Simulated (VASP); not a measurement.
# MgO in VASP: single point with PBE+D3(BJ)

Aim: the single point of MgO with PBE+D3(BJ).

Everything below comes from runs of VASP 6.6.1. Logs are shortened: lines on timing, memory, paths and dates and some standing lists are left out, and cuts for length are marked.

## (1) The cell of the first run

The cell holds a slab with vacuum, 4 atoms: a = 3.295 Å, b = 3.295 Å, c = 17.500 Å, α = 90.00°, β = 90.00°, γ = 120.00°.

## (2) Single point, PBE+D3(BJ) (layers slid over each other)

The input, INCAR:

```
PREC     = Accurate       # precision mode
ENCUT    = 520            # plane-wave cutoff, eV
EDIFF    = 1E-6           # SCF threshold, eV
ISMEAR   = 0              # smearing method
SIGMA    = 0.05           # smearing width, eV
LREAL    = False          # projectors in reciprocal space
LASPH    = True           # aspherical terms in the spheres
NELM     = 120            # most SCF steps
ALGO     = Normal         # electronic algorithm
ISIF     = 2              # what is computed and relaxed
LWAVE    = False          # write WAVECAR
LCHARG   = False          # write CHGCAR
LDIPOL   = True         
IDIPOL   = 3            
DIPOL    = 0.5 0.5 0.371
GGA      = PE             # functional
IVDW     = 12             # dispersion correction
NBANDS   = 16             # bands
GGA_COMPAT= False        
NELMDL   = -8
```

The input, KPOINTS:

```
regular mesh
0
Gamma
  9 9 1
```

The input, POSCAR:

```
MgO
1.0
    3.2945171183      0.0000000000      0.0000000000
   -1.6472585592      2.8531355176      0.0000000000
    0.0000000000      0.0000000000     17.5000000000
Mg O
2 2
Direct
    0.3333333333      0.6666666667      0.2571428571
    0.3333333333      0.8333333333      0.4857142857
    0.6666666667      0.3333333333      0.2571428571
    0.6666666667      0.5000000000      0.4857142857
```

Potentials or basis: VASP PAW PBE potentials, release 64 (Mg, O).

On the command line:

```console
$ cat potpaw_PBE.64/Mg/POTCAR potpaw_PBE.64/O/POTCAR > POTCAR
$ mpirun -np 1 vasp_std > vasp.out
```

OUTCAR:

```text
PREC = Accurate
   ENCUT = 520
   EDIFF = 1E-6
   ISMEAR = 0
   LREAL = False
   LASPH = True
   NELM = 120
   ISIF = 2
   GGA = PE
   IVDW = 12
   NELMDL = -8
 IVDW          = 12

 ion  position               nearest neighbor table
   1  0.333  0.667  0.257-   3 1.90   3 1.90   3 1.90
   2  0.333  0.833  0.486-   4 1.90   4 1.90   4 1.90
   3  0.667  0.333  0.257-   1 1.90   1 1.90   1 1.90
   4  0.667  0.500  0.486-   2 1.90   2 1.90   2 1.90

  LATTYP: Found a hexagonal cell.
 ALAT       =     3.2945171183
 C/A-ratio  =     5.3118558416

  Lattice vectors:

 A1 = (   3.2945171183,   0.0000000000,   0.0000000000)
 A2 = (  -1.6472585592,   2.8531355176,   0.0000000000)
 A3 = (   0.0000000000,   0.0000000000,  17.5000000000)

Analysis of symmetry for initial positions (statically):
=====================================================================
 Subroutine PRICEL returns:
 Original cell was already a primitive cell.

 Routine SETGRP: Setting up the symmetry group for a
 hexagonal supercell.

 Subroutine GETGRP returns: Found  2 space group operations
 (whereof  1 operations were pure point group operations)
 out of a pool of 24 trial point group operations.

The static configuration has the point symmetry C_1 .
 The point group associated with its full space group is C_2 .

Analysis of symmetry for dynamics (positions and initial velocities):
=====================================================================
 Subroutine PRICEL returns:
 Original cell was already a primitive cell.

 Routine SETGRP: Setting up the symmetry group for a
 hexagonal supercell.

 Subroutine GETGRP returns: Found  2 space group operations
 (whereof  1 operations were pure point group operations)
 out of a pool of 24 trial point group operations.

The dynamic configuration has the point symmetry C_1 .
 The point group associated with its full space group is C_2 .

 Subroutine INISYM returns: Found  2 space group operations
 (whereof  1 operations are pure point group operations),
 and found     1 'primitive' translations

----------------------------------------------------------------------------------------

                                     Primitive cell

  volume of cell :     164.4948

  direct lattice vectors                    reciprocal lattice vectors
     3.294517118  0.000000000  0.000000000     0.303534620  0.175245794  0.000000000
    -1.647258559  2.853135518  0.000000000     0.000000000  0.350491589  0.000000000
     0.000000000  0.000000000 17.500000000     0.000000000  0.000000000  0.057142857

  length of vectors
     3.294517118  3.294517118 17.500000000     0.350491589  0.350491589  0.057142857

  position of ions in fractional coordinates (direct lattice)
     0.333333333  0.666666667  0.257142857
     0.333333333  0.833333333  0.485714286
     0.666666667  0.333333333  0.257142857
     0.666666667  0.500000000  0.485714286

  ion indices of the primitive-cell ions
   primitive index   ion index
                 1           1
                 2           2
                 3           3
                 4           4

----------------------------------------------------------------------------------------

 KPOINTS: regular mesh

Automatic generation of k-mesh.
 Grid dimensions read from file:
 generate k-points for:    9    9    1

 Generating k-lattice:

  Cartesian coordinates                     Fractional coordinates (reciprocal lattice)
     0.033726069  0.019471755  0.000000000     0.111111111 -0.000000000  0.000000000
     0.000000000  0.038943510  0.000000000     0.000000000  0.111111111  0.000000000
     0.000000000  0.000000000  0.057142857     0.000000000  0.000000000  1.000000000

  Length of vectors
     0.038943510  0.038943510  0.057142857

  Shift w.r.t. Gamma in fractional coordinates (k-lattice)
     0.000000000  0.000000000  0.000000000

 Subroutine IBZKPT returns following result:
 ===========================================

 Found     25 irreducible k-points:

 Following reciprocal coordinates:
            Coordinates               Weight
  0.000000  0.000000  0.000000      1.000000
  0.111111 -0.000000  0.000000      2.000000
  0.000000  0.111111  0.000000      4.000000
  0.222222 -0.000000  0.000000      2.000000
  0.000000  0.222222  0.000000      4.000000
  0.333333 -0.000000  0.000000      2.000000
[... 16 lines left out ...]
 -0.222222 -0.444444  0.000000      4.000000
  0.444444  0.333333  0.000000      4.000000
   k-points           NKPTS =     25   k-points in BZ     NKDIM =     25   number of bands    NBANDS=     16
   number of dos      NEDOS =    301   number of ions     NIONS =      4
   total plane-waves  NPLWV = 109760
   dimension x,y,z NGX =    28 NGY =   28 NGZ =  140
   dimension x,y,z NGXF=    56 NGYF=   56 NGZF=  280
   ions per type =               2   2
   NGX,Y,Z   is equivalent  to a cutoff of  14.13, 14.13, 13.30 a.u.
   NGXF,Y,Z  is equivalent  to a cutoff of  28.26, 28.26, 26.60 a.u.
 SYSTEM =  unknown system
   PREC   = accura    normal or accurate (medium, high low for compatibility)
   ISTART =      0    job   : 0-new  1-cont  2-samecut
   ICHARG =      2    charge: 1-file 2-atom 10-const
   ISPIN  =      1    spin polarized calculation?
   LNONCOLLINEAR =      F non collinear calculations
   LSORBIT =      F    spin-orbit coupling
   LASPH  =      T    aspherical Exc in radial PAW
   ENCUT  =  520.0 eV  38.22 Ry    6.18 a.u.   6.13  6.13 32.54*2*pi/ulx,y,z
   NELM   =    120;   NELMIN=  2; NELMDL= -8     # of ELM steps
   EDIFF  = 0.1E-05   stopping-criterion for ELM
   LREAL  =      F    real-space projection
   EDIFFG = 0.1E-04   stopping-criterion for IOM
   NSW    =      0    number of steps for IOM
   IBRION =     -1    ionic relax: 0-MD 1-quasi-New 2-CG
   NFREE  =      0    steps in history (QN), initial steepest desc. (CG)
   ISIF   =      2    stress and relaxation
   ISYM   =      2    0-nonsym 1-usesym 2-fastsym
   POTIM  = 0.5000    time-step for ionic-motion
   TEBEG  =    0.0;   TEEND  =   0.0 temperature during run
   PSTRESS=    0.0 pullay stress
   NELECT =      16.0000    total number of electrons
   NUPDOWN=      -1.0000    fix difference up-down
   EMIN   =  10.00;   EMAX   =-10.00  energy-range for DOS
   EFERMI =   0.00;   METHOD = LEGACY
   ISMEAR =     0;   SIGMA  =   0.05  broadening in eV -4-tet -1-fermi 0-gaus
   EFERMI_NEDOS =   21; number of points for ismear=-14 and -15
   IALGO  =     38    algorithm
   IMIX   =      4    mixing-type and parameters
     AMIX     =   0.40;   BMIX     =  1.00
     AMIX_MAG =   1.60;   BMIX_MAG =  1.00
  volume/ion in A,a.u.               =      41.12       277.52
  Fermi-wavevector in a.u.,A,eV,Ry     =   0.752889  1.422753  7.712344  0.566841
  Thomas-Fermi vector in A             =   1.850203
   LORBIT       =      0    0 simple, 1 ext, 2 COOP (PROOUT), +10 PAW based schemes
   GGA     = PE    functional components
   LHFCALC =     F    Hartree Fock is set to
   AEXX    =    0.0000 exact exchange contribution
   IVDW    =    12    specifies the selected vdW correction
   LEPSILON=     F    determine dielectric tensor
   LRPA    =     F    only Hartree local field effects (RPA)
 non-spin polarized calculation
 Gauss-broadening in eV      SIGMA  =   0.05
  energy-cutoff  :      520.00
  volume of cell :      164.49
 maximum number of plane-waves:      4470
 NGX is ok and might be reduce to    28
   NGX = 13   NGY = 13   NGZ = 65

 dipolmoment           0.000000      0.000000     -0.000002 electrons x Angstroem

 number of electron      15.9999997 magnetization

 dipolmoment           0.000000      0.000000      0.000000 electrons x Angstroem

 Free energy of the ion-electron system (eV)
  ---------------------------------------------------
  ext. energy  EPLUGINS =         0.00000000
  ---------------------------------------------------
  free energy    TOTEN  =       -21.95593600 eV

  energy without entropy =      -21.95593600  energy(sigma->0) =      -21.95593600

 E-fermi :  -3.3287     XC(G=0):  -3.8232

 val. band max:       -3.5673322099   @ k =   0.3333   0.3333   0.0000
 cond. band min:      -0.6746183127   @ k =   0.0000   0.0000   0.0000
 fundamental gap:      2.8927138972
 Fermi energy:        -3.3287458782

 k-point     1 :       0.0000    0.0000    0.0000
  band No.  band energies     occupation
      1     -19.0225      2.00000
      2     -19.0023      2.00000
      3      -4.8982      2.00000
      4      -4.3638      2.00000
      5      -3.9975      2.00000
      6      -3.9944      2.00000
[... 8 lines left out ...]
     15       4.9038      0.00000
     16       7.6423      0.00000

 k-point     2 :       0.1111   -0.0000    0.0000
  band No.  band energies     occupation
      1     -18.9759      2.00000
      2     -18.9565      2.00000
      3      -4.8033      2.00000
      4      -4.3483      2.00000
      5      -4.3314      2.00000
      6      -4.2309      2.00000
[... 8 lines left out ...]
     15       5.1030      0.00000
     16       7.8342      0.00000

 k-point     3 :       0.0000    0.1111    0.0000
  band No.  band energies     occupation
      1     -18.9759      2.00000
      2     -18.9566      2.00000
      3      -4.8033      2.00000
      4      -4.3531      2.00000
      5      -4.3254      2.00000
      6      -4.2303      2.00000
[... 8 lines left out ...]
     15       5.1062      0.00000
     16       7.8358      0.00000
[... 362 lines left out ...]
 k-point    23 :      -0.2222   -0.4444    0.0000
  band No.  band energies     occupation
      1     -18.5793      2.00000
      2     -18.5685      2.00000
      3      -5.6917      2.00000
      4      -5.6165      2.00000
      5      -4.8282      2.00000
      6      -4.7809      2.00000
[... 8 lines left out ...]
     15       6.4580      0.00000
     16       6.8659      0.00000

 k-point    24 :       0.4444    0.3333    0.0000
  band No.  band energies     occupation
      1     -18.5794      2.00000
      2     -18.5684      2.00000
      3      -5.6924      2.00000
      4      -5.6169      2.00000
      5      -4.8260      2.00000
      6      -4.7821      2.00000
[... 8 lines left out ...]
     15       6.4663      0.00000
     16       6.8976      0.00000

 [... further k-points ...]

------------------------ aborting loop because EDIFF is reached ----------------------------------------

 vacuum level on the upper side and lower side of the slab       (xc-potential included)        -0.071        -0.066

 Edisp (eV)   -0.43049

 E8    (eV) :    -0.1739

  FORCE on cell =-STRESS in cart. coord.  units (eV):
  Direction    XX          YY          ZZ          XY          YZ          ZX
  --------------------------------------------------------------------------------------
  -------------------------------------------------------------------------------------
  Total      -0.23359    -0.20832    -0.21133    -0.02188     0.13761    -0.07945
  in kB      -2.27512    -2.02907    -2.05831    -0.21308     1.34034    -0.77385
  external pressure =       -2.12 kB  Pullay stress =        0.00 kB

 VOLUME and BASIS-vectors are now :
 -----------------------------------------------------------------------------
  energy-cutoff  :      520.00
  volume of cell :      164.49
      direct lattice vectors                 reciprocal lattice vectors
     3.294517118  0.000000000  0.000000000     0.303534620  0.175245794  0.000000000
    -1.647258559  2.853135518  0.000000000     0.000000000  0.350491589  0.000000000
     0.000000000  0.000000000 17.500000000     0.000000000  0.000000000  0.057142857

 POSITION                                       TOTAL-FORCE (eV/Angst)
 -----------------------------------------------------------------------------------
     -0.00000      1.90209      4.50000         0.013468     -0.014935      0.053120
     -0.27454      2.37761      8.50000        -0.006201      0.019131     -0.053120
      1.64726      0.95105      4.50000         0.006474     -0.019605     -0.012561
      1.37272      1.42657      8.50000        -0.013742      0.015409      0.012561
 -----------------------------------------------------------------------------------
    total drift:                               -0.000338     -0.000205      0.000011

  FREE ENERGIE OF THE ION-ELECTRON SYSTEM (eV)
  ---------------------------------------------------
  free  energy   TOTEN  =       -22.3864290113 eV

  energy  without entropy=      -22.3864290113  energy(sigma->0) =      -22.38642901

 vacuum level on the upper side and lower side of the slab         1.814         1.820
```

Wall time 2.2 min (1 thread of Intel Xeon 8481C, shared host); peak memory 0.34 GiB.

What came out:

```
Free energy                : -22.3864 eV
Largest force              : 0.057 eV/Å
Band gap on the k mesh     : 2.89 eV (least direct gap 3.31 eV)
Dispersion energy per atom : -0.108 eV
```

Forces in eV/Å, atoms in the order of the input:
```
Mg   0.013 -0.015  0.053
Mg  -0.006  0.019 -0.053
O    0.006 -0.020 -0.013
O   -0.014  0.015  0.013
```

Caveat: the cell differs from its parent crystal (layers slid over each other).
